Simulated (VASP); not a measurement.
Wanted: the native input for a VASP 6.6.1 run.

* Task: single point
* Functional: PBE
* Potentials or basis: VASP PAW PBE potentials, release 64 (B)
* Cutoff: 500 eV
* k mesh: 27 × 27 × 12
* Occupations: gaussian, width 0.1 eV
* Spin: no spin polarisation
* Dipole correction: no
* Further INCAR settings: ALGO = Normal; EDIFF = 1e-06; NBANDS = 8

The structure of B lies in POSCAR:

```
B
1.0
    1.7851377989      0.0000000000      0.0000000000
   -0.8925688995      1.5459746831      0.0000000000
    0.0000000000      0.0000000000      3.7575003493
B
1
Direct
    0.0000000000      0.0000000000      0.0000000000
```

This isn't the form of B at room conditions, which is rhombohedral.

This cell differs from its parent crystal: strained.

The input as run:

INCAR

```
PREC = Accurate
ENCUT = 500
EDIFF = 1E-6
ISMEAR = 0
SIGMA = 0.1
LREAL = F
LASPH = T
NELM = 120
ALGO = Normal
ISIF = 2
LWAVE = F
LCHARG = F
GGA = PE
NBANDS = 8
GGA_COMPAT = F
```

KPOINTS

```
regular mesh
0
Gamma
  27 27 12
```

Potentials or basis: VASP PAW PBE potentials, release 64 (B).

The run is started by

```sh
$ cat potpaw_PBE.64/B/POTCAR > POTCAR
$ mpirun -np 1 vasp_std > vasp.out
```

Results of the run:

| Item | Value |
| --- | --- |
| Pressure | -18.4 GPa |
| Band gap on the k mesh | zero (an odd number of electrons rules out a gap without spin polarisation) |

Caveat: the cell differs from its parent crystal (strained); the stress differs along the axes, from -28 to 1 GPa; an odd number of electrons without spin polarisation forces a metal; a magnetic or distorted state may lie lower.

Run time: 50 s on 1 thread of Intel Xeon 8259CL (shared host), peak memory 0.14 GiB.
